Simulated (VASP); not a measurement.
# Co (Im-3m) in VASP: a series of runs, part 2 of 2

VASP 6.6.1.

## (3) Single point, LDA, collinear spin, ferromagnetic start

This run uses another cell than the first one, of 10.21 Å³/atom.

File INCAR:

```
SYSTEM = Co
PREC = Accurate
ENCUT = 520
EDIFF = 1E-7
ISMEAR = -1
SIGMA = 0.05
LREAL = .FALSE.
LASPH = .TRUE.
NELM = 150
ALGO = Normal
ISIF = 2
LWAVE = .FALSE.
LCHARG = .TRUE.
ISPIN = 2
MAGMOM = 1.685
LORBIT = 11
LMAXMIX = 4
LELF = .TRUE.
LVHAR = .TRUE.
NBANDS = 14
```

File KPOINTS:

```
regular mesh
0
G
  26 26 26
  0 0 0
```

File POSCAR:

```
Co
1.0
   -1.3665268818      1.3665268818      1.3665268818
    1.3665268818     -1.3665268818      1.3665268818
    1.3665268818      1.3665268818     -1.3665268818
Co
1
Direct
    0.0000000000      0.0000000000      0.0000000000
```

Potentials or basis: VASP PAW LDA potentials, release 64 (Co).

Started as:

```console
$ cat potpaw_LDA.64/Co/POTCAR > POTCAR
$ mpirun -np 1 vasp_std > vasp.out
```

OUTCAR:

```text
SYSTEM = Co
   PREC = Accurate
   ENCUT = 520
   EDIFF = 1E-7
   ISMEAR = -1
   LREAL = .FALSE.
   LASPH = .TRUE.
   NELM = 150
   ISIF = 2
   ISPIN = 2
   LORBIT = 11

 ion  position               nearest neighbor table
   1  0.000  0.000  0.000-

  LATTYP: Found a body centered cubic cell.
 ALAT       =     2.7330537636

  Lattice vectors:

 A1 = (  -1.3665268818,   1.3665268818,   1.3665268818)
 A2 = (   1.3665268818,  -1.3665268818,   1.3665268818)
 A3 = (   1.3665268818,   1.3665268818,  -1.3665268818)

Analysis of symmetry for initial positions (statically):
=====================================================================
 Subroutine PRICEL returns:
 Original cell was already a primitive cell.

 Routine SETGRP: Setting up the symmetry group for a
 body centered cubic supercell.

 Subroutine GETGRP returns: Found 48 space group operations
 (whereof 48 operations were pure point group operations)
 out of a pool of 48 trial point group operations.

The static configuration has the point symmetry O_h .

Analysis of symmetry for dynamics (positions and initial velocities):
=====================================================================
 Subroutine PRICEL returns:
 Original cell was already a primitive cell.

 Routine SETGRP: Setting up the symmetry group for a
 body centered cubic supercell.

 Subroutine GETGRP returns: Found 48 space group operations
 (whereof 48 operations were pure point group operations)
 out of a pool of 48 trial point group operations.

The dynamic configuration has the point symmetry O_h .

Analysis of structural, dynamic, and magnetic symmetry:
=====================================================================
 Subroutine PRICEL returns:
 Original cell was already a primitive cell.

 Routine SETGRP: Setting up the symmetry group for a
 body centered cubic supercell.

 Subroutine GETGRP returns: Found 48 space group operations
 (whereof 48 operations were pure point group operations)
 out of a pool of 48 trial point group operations.

The overall configuration has the point symmetry O_h .

 Subroutine INISYM returns: Found 48 space group operations
 (whereof 48 operations are pure point group operations),
 and found     1 'primitive' translations

----------------------------------------------------------------------------------------

                                     Primitive cell

  volume of cell :      10.2074

  direct lattice vectors                    reciprocal lattice vectors
    -1.366526882  1.366526882  1.366526882     0.000000000  0.365891082  0.365891082
     1.366526882 -1.366526882  1.366526882     0.365891082  0.000000000  0.365891082
     1.366526882  1.366526882 -1.366526882     0.365891082  0.365891082  0.000000000

  length of vectors
     2.366893989  2.366893989  2.366893989     0.517448131  0.517448131  0.517448131

  position of ions in fractional coordinates (direct lattice)
     0.000000000  0.000000000  0.000000000

  ion indices of the primitive-cell ions
   primitive index   ion index
                 1           1

----------------------------------------------------------------------------------------

 KPOINTS: regular mesh

Automatic generation of k-mesh.
 Grid dimensions read from file:
 generate k-points for:   26   26   26

 Generating k-lattice:

  Cartesian coordinates                     Fractional coordinates (reciprocal lattice)
     0.000000000  0.014072734  0.014072734     0.038461538  0.000000000  0.000000000
[... 72 lines left out ...]
   EMIN   =  10.00;   EMAX   =-10.00  energy-range for DOS
   EFERMI =   0.00;   METHOD = LEGACY
   ISMEAR =    -1;   SIGMA  =   0.05  broadening in eV -4-tet -1-fermi 0-gaus
   EFERMI_NEDOS =   21; number of points for ismear=-14 and -15
   IALGO  =     38    algorithm
   IMIX   =      4    mixing-type and parameters
     AMIX     =   0.40;   BMIX     =  1.00
     AMIX_MAG =   1.60;   BMIX_MAG =  1.00
  volume/ion in A,a.u.               =      10.21        68.88
  Fermi-wavevector in a.u.,A,eV,Ry     =   1.569823  2.966536 33.529460  2.464346
  Thomas-Fermi vector in A             =   2.671648
   LORBIT       =     11    0 simple, 1 ext, 2 COOP (PROOUT), +10 PAW based schemes
   GGA     = CA    functional components
   LHFCALC =     F    Hartree Fock is set to
   AEXX    =    0.0000 exact exchange contribution
   IVDW    =     0    specifies the selected vdW correction
   LEPSILON=     F    determine dielectric tensor
   LRPA    =     F    only Hartree local field effects (RPA)
 spin polarized calculation
  energy-cutoff  :      520.00
  volume of cell :       10.21
 maximum number of plane-waves:       285
 NGX is ok and might be reduce to    18
   NGX =  9   NGY =  9   NGZ =  9

 number of electron       9.0000001 magnetization       1.6192234

 Free energy of the ion-electron system (eV)
  ---------------------------------------------------
  ext. energy  EPLUGINS =         0.00000000
  ---------------------------------------------------
  free energy    TOTEN  =        -7.98528495 eV

  energy without entropy =       -7.97218717  energy(sigma->0) =       -7.97873606

 E-fermi :  11.1043     XC(G=0): -14.1016

 val. band max:       11.1001798871   @ k =   0.2692   0.0385   0.0385
 cond. band min:      11.1086649763   @ k =   0.2308   0.1538   0.0385
 fundamental gap:      0.0084850893
 Fermi energy:        11.1043321507

 spin component 1

 k-point     1 :       0.0000    0.0000    0.0000
  band No.  band energies     occupation
      1       1.5247      1.00000
      2       8.1359      1.00000
      3       8.1359      1.00000
      4       8.1359      1.00000
      5       9.5398      1.00000
      6       9.5398      1.00000
      7      37.1369      0.00000
      8      37.1369      0.00000
      9      37.1369      0.00000
     10      42.9546      0.00000
     11      42.9546      0.00000
     12      45.3823      0.00000
     13      45.3846      0.00000
     14      45.3846      0.00000
[... 379 lines left out ...]
      3       9.2785      1.00000
      4       9.6009      1.00000
      5       9.9231      1.00000
      6      10.8247      0.99629
      7      20.3974      0.00000
      8      30.3222      0.00000
      9      32.3498      0.00000
     10      36.1244      0.00000
     11      40.0010      0.00000
     12      46.4488      0.00000
     13      47.8466      0.00000
     14      49.2710      0.00000

 [... further k-points ...]

 spin component 2

 k-point     1 :       0.0000    0.0000    0.0000
  band No.  band energies     occupation
      1       1.7519      1.00000
      2       9.5268      1.00000
      3       9.5268      1.00000
      4       9.5268      1.00000
      5      11.3069      0.01710
      6      11.3069      0.01709
      7      37.2248      0.00000
      8      37.2248      0.00000
      9      37.2248      0.00000
     10      43.2397      0.00000
     11      43.2397      0.00000
     12      45.9375      0.00000
     13      45.9376      0.00000
     14      45.9811      0.00000
[... 379 lines left out ...]
      3      10.1254      1.00000
      4      11.2137      0.10097
      5      11.5595      0.00011
      6      12.3106      0.00000
      7      21.2034      0.00000
      8      30.5585      0.00000
      9      32.7919      0.00000
     10      36.6123      0.00000
     11      40.5584      0.00000
     12      46.8847      0.00000
     13      49.5688      0.00000
     14      51.2458      0.00000

 [... further k-points ...]

------------------------ aborting loop because EDIFF is reached ----------------------------------------

  FORCE on cell =-STRESS in cart. coord.  units (eV):
  Direction    XX          YY          ZZ          XY          YZ          ZX
  --------------------------------------------------------------------------------------
  -------------------------------------------------------------------------------------
  Total       -0.0782202     -0.0782202     -0.0782202      0.0000000      0.0000000      0.0000000
  in kB      -12.2776484    -12.2776484    -12.2776484      0.0000000      0.0000000      0.0000000
  external PRESSURE =     -12.2776484 kB  Pullay stress =       0.0000000 kB

 VOLUME and BASIS-vectors are now :
 -----------------------------------------------------------------------------
  energy-cutoff  :      520.00
  volume of cell :       10.21
      direct lattice vectors                 reciprocal lattice vectors
    -1.366526882  1.366526882  1.366526882     0.000000000  0.365891082  0.365891082
     1.366526882 -1.366526882  1.366526882     0.365891082  0.000000000  0.365891082
     1.366526882  1.366526882 -1.366526882     0.365891082  0.365891082  0.000000000

 POSITION                                       TOTAL-FORCE (eV/Angst)
 -----------------------------------------------------------------------------------
      0.00000      0.00000      0.00000         0.000000      0.000000      0.000000
 -----------------------------------------------------------------------------------
    total drift:                                0.000000      0.000000     -0.000000

  FREE ENERGIE OF THE ION-ELECTRON SYSTEM (eV)
  ---------------------------------------------------
  free  energy   TOTEN  =        -7.9852849500 eV

  energy  without entropy=       -7.9721871680  energy(sigma->0) =       -7.97873606

 total charge

# of ion       s       p       d       tot
------------------------------------------
    1        0.513   0.576   7.313   8.403

 magnetization (x)

# of ion       s       p       d       tot
------------------------------------------
    1       -0.005  -0.032   1.651   1.614
```

Wall time 88 s (1 thread of Intel Xeon Platinum 8488C (Sapphire Rapids), shared host); peak memory 0.21 GiB.

Results:

```yaml
Free_energy: -7.9853 eV
Pressure: -1.2 GPa
Net_moment: 1.62 μB per cell
Site_moments: Co +1.61 μB
Valence_electrons_inside_the_program's_atomic_spheres: Co 8.40
```

## (4) Single point, LDA, non-collinear spin, typed start, spin-orbit coupling

This run uses another cell than the first one, of 10.21 Å³/atom.

File INCAR:

```
PREC = Accurate
ENCUT = 520
EDIFF = 1E-6
ISMEAR = -1
SIGMA = 0.05
LREAL = F
LASPH = T
NELM = 150
ALGO = Normal
ISIF = 2
LWAVE = F
LCHARG = F
MAGMOM = 0 0 1.683
LORBIT = 11
LSORBIT = T
GGA_COMPAT = F
LORBMOM = T
LMAXMIX = 4
NBANDS = 20
```

File KPOINTS:

```
regular mesh
0
Gamma
  16 16 16
```

POSCAR is that of step 3.

Potentials or basis: VASP PAW LDA potentials, release 64 (Co).

Started as:

```console
$ cat potpaw_LDA.64/Co/POTCAR > POTCAR
$ mpirun -np 1 vasp_ncl > vasp.out
```

OUTCAR:

```text
PREC = Accurate
   ENCUT = 520
   EDIFF = 1E-6
   ISMEAR = -1
   LREAL = F
   LASPH = T
   NELM = 150
   ISIF = 2
   LORBIT = 11
   LSORBIT = T

 ion  position               nearest neighbor table
   1  0.000  0.000  0.000-

  LATTYP: Found a body centered cubic cell.
 ALAT       =     2.7330537636

  Lattice vectors:

 A1 = (  -1.3665268818,   1.3665268818,   1.3665268818)
 A2 = (   1.3665268818,  -1.3665268818,   1.3665268818)
 A3 = (   1.3665268818,   1.3665268818,  -1.3665268818)

Analysis of symmetry for initial positions (statically):
=====================================================================
 Subroutine PRICEL returns:
 Original cell was already a primitive cell.

 Routine SETGRP: Setting up the symmetry group for a
 body centered cubic supercell.

 Subroutine GETGRP returns: Found 48 space group operations
 (whereof 48 operations were pure point group operations)
 out of a pool of 48 trial point group operations.

The static configuration has the point symmetry O_h .

Analysis of symmetry for dynamics (positions and initial velocities):
=====================================================================
 Subroutine PRICEL returns:
 Original cell was already a primitive cell.

 Routine SETGRP: Setting up the symmetry group for a
 body centered cubic supercell.

 Subroutine GETGRP returns: Found 48 space group operations
 (whereof 48 operations were pure point group operations)
[... 756 lines left out ...]

 orbital moment (x)

 # of ion     p       d       tot
 ----------------------------------------
  1         0.000  -0.000  -0.000
 ----------------------------------------
            0.000  -0.000  -0.000

 orbital moment (y)

 # of ion     p       d       tot
 ----------------------------------------
  1        -0.000   0.000   0.000
 ----------------------------------------
           -0.000   0.000   0.000

 orbital moment (z)

 # of ion     p       d       tot
 ----------------------------------------
  1         0.000   0.066   0.066
 ----------------------------------------
            0.000   0.066   0.066

 Spin-Orbit-Coupling matrix elements

 Ion:    1  E_soc:     -0.0161442
 l=   1
     0.0000000    -0.0004110    -0.0004053
    -0.0004110     0.0000000    -0.0004110
    -0.0004053    -0.0004110     0.0000000
 l=   2
     0.0000000    -0.0003157     0.0000000    -0.0003157    -0.0019845
    -0.0003157     0.0000000    -0.0014602    -0.0003340    -0.0004872
     0.0000000    -0.0014602     0.0000000    -0.0014602     0.0000000
    -0.0003157    -0.0003340    -0.0014602     0.0000000    -0.0004872
    -0.0019845    -0.0004872     0.0000000    -0.0004872     0.0000000
 l=   3
     0.0000000     0.0000000     0.0000000     0.0000000     0.0000000     0.0000000     0.0000000
     0.0000000     0.0000000     0.0000000     0.0000000     0.0000000     0.0000000     0.0000000
     0.0000000     0.0000000     0.0000000     0.0000000     0.0000000     0.0000000     0.0000000
     0.0000000     0.0000000     0.0000000     0.0000000     0.0000000     0.0000000     0.0000000
     0.0000000     0.0000000     0.0000000     0.0000000     0.0000000     0.0000000     0.0000000
     0.0000000     0.0000000     0.0000000     0.0000000     0.0000000     0.0000000     0.0000000
     0.0000000     0.0000000     0.0000000     0.0000000     0.0000000     0.0000000     0.0000000

 total charge

# of ion       s       p       d       tot
------------------------------------------
    1        0.513   0.576   7.314   8.403

 magnetization (x)

# of ion       s       p       d       tot
------------------------------------------
    1        0.000  -0.000   0.000  -0.000

 magnetization (y)

# of ion       s       p       d       tot
------------------------------------------
    1        0.000   0.000  -0.000  -0.000

 magnetization (z)

# of ion       s       p       d       tot
------------------------------------------
    1       -0.005  -0.032   1.642   1.605
```

stdout:

```text
POSCAR found type information on POSCAR Co
 POSCAR found :  1 types and       1 ions
 scaLAPACK will be used
 LDA part: xc-table for (Slater(with rela. corr.)+CA(PZ))
 , standard interpolation
 POSCAR, INCAR and KPOINTS ok, starting setup
 FFT: planning ... GRIDC
 FFT: planning ... GRID_SOFT
 FFT: planning ... GRID
 WAVECAR not read
 entering main loop
```

Run time: 2.5 min. Hardware: 1 thread of Intel Xeon Platinum 8488C (Sapphire Rapids), shared host; peak memory 0.26 GiB.

Results:

* Free energy: -7.9948 eV
* Pressure: -1.3 GPa
* Net moment: 1.61 μB per cell
* Valence electrons inside the program's atomic spheres: Co 8.40

Moments on the atoms (μB; x, y, z):
```
Co  0.00 0.00 1.60
```

## (5) Single point, LDA

This run uses another cell than the first one, of 9.83 Å³/atom.

File INCAR:

```
PREC = Accurate
ENCUT = 520
EDIFF = 1E-6
ISMEAR = -1
SIGMA = 0.1
LREAL = F
LASPH = T
NELM = 60
ALGO = Normal
ISIF = 2
LWAVE = F
LCHARG = F
GGA = CA
NBANDS = 10
```

KPOINTS is that of step 4.

File POSCAR:

```
Co
1.0
   -1.3493415908      1.3493415908      1.3493415908
    1.3493415908     -1.3493415908      1.3493415908
    1.3493415908      1.3493415908     -1.3493415908
Co
1
Direct
    0.0000000000      0.0000000000      0.0000000000
```

Started as:

```console
$ cat potpaw_LDA.64/Co/POTCAR > POTCAR
$ mpirun -np 1 vasp_std > vasp.out
```

Run time: 19 s. Hardware: 1 thread of AMD EPYC 7R13, shared host; peak memory 0.09 GiB.

The run converged. Its results:

```yaml
Free_energy: -7.8469 eV
Pressure: -0.9 GPa
Band_gap_on_the_k_mesh: zero (an odd number of electrons rules out a gap without spin polarisation)
```

Levels at points of the mesh, in eV from the Fermi level:
| k point | band 2 | band 3 | band 4 | band 5 | band 6 | band 7 | band 8 | band 9 |
| --- | --- | --- | --- | --- | --- | --- | --- | --- |
| (0.00, 0.00, 0.00) | -2.05 | -2.05 | -2.05 | -0.31 | -0.31 | 26.82 | 26.82 | 26.82 |
| (0.50, 0.00, 0.00) | -3.31 | -0.35 | -0.07 | 0.41 | 1.00 | 8.40 | 19.81 | 22.09 |
| (0.50, 0.50, 0.50) | -4.78 | 0.69 | 0.69 | 0.69 | 10.76 | 10.76 | 10.76 | 17.38 |

Caveat: the run has no spin polarisation.

## (6) The runs side by side

| task | spin | cell | k mesh | cutoff (eV) | smearing | gap on the mesh (eV) | pressure (GPa) | moment (μB) |
| --- | --- | --- | --- | --- | --- | --- | --- | --- |
| relaxation of cell and atoms | collinear, ferromagnetic start | relaxed from a = 2.432 Å, angles 109.5°, 1 atom | 16 × 16 × 16 | 600 | fermi-dirac 0.05 eV | none | -0.1 | 1.61 |
| single point | collinear, ferromagnetic start | a = 2.367 Å, angles 109.5°, 1 atom | 26 × 26 × 26 | 520 | fermi-dirac 0.05 eV | none | -1.2 | 1.62 |
| single point | non-collinear, typed start, SOC | a = 2.367 Å, angles 109.5°, 1 atom | 16 × 16 × 16 | 520 | fermi-dirac 0.05 eV | - | -1.3 | 1.61 |
| single point | off | a = 2.337 Å, angles 109.5°, 1 atom | 16 × 16 × 16 | 520 | fermi-dirac 0.1 eV | none | -0.9 | - |

Alike in all rows: level LDA; potentials or basis VASP PAW LDA potentials, release 64 (Co).

Absolute energies hang on the potentials; compare differences alone.
